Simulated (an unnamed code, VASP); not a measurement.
## Two plane-wave programs on HfBe2Si2

```
Hf Be Si
1.0
     3.91732    0.00000    0.00000
     0.00000    3.91732    0.00000
     0.00000    0.00000    4.31516
Hf Be Si
1 2 2
Direct
  0.00000 0.00000 0.50000
  0.50000 0.50000 0.50000
  0.00000 0.00000 0.00000
  0.00000 0.50000 0.50000
  0.50000 0.00000 0.50000
```

Alike in both runs: task relaxation of cell and atoms; functional PBE; k mesh 4 × 4 × 4; occupations gaussian, width 0.1 eV; no spin polarisation.

```csv
,VASP,unnamed code
version,VASP 6.6.1,unnamed code
potentials or method,"VASP PAW PBE potentials, release 64 (Hf_pv, Be, Si), cutoff 600 eV","scalar-relativistic, plane waves, PAW"
valence electrons in the cell,22,38
```

```tsv
	VASP	unnamed code	unnamed code less VASP
gap on the k mesh at the Fermi level, each at its own relaxed structure (eV)	none	none	-
relaxed volume (Å³/atom)	25.40	25.39	-0.009
relaxed cell length with the largest relative difference (Å)	5.080	5.077	-0.0036
```

A gap of «none» marks a metal or a gap that the smearing closes. VASP's potentials hold 22 valence electrons a cell and the unnamed code's 38, so a difference there can come from the potentials and not from the codes.

The k mesh is coarse, so the values compare programs but aren't converged. Spin-orbit coupling is off throughout. Noted on VASP's run: the volume moved by over 15 %.

Time and hardware:

|  | VASP | unnamed code |
| --- | --- | --- |
| wall time | not given | 34 s |
| run on | 1 core | 1 thread |
| processor | AMD EPYC 7R43 (Zen 3) | Arm Neoverse V1 |
| launch command | `mpirun -np 1 vasp_std > vasp.out` | `dft run input.yaml --threads 1 --pin off --max-ram 2560MiB --backend cpu --events-out ev --progress --plain --runs-dir out` |

Each time is that of a single run on a shared host, so it is rough. The unnamed code's time covers its whole relaxation, of 11 steps. The unnamed code was a development build. These times show the scale of the cost.
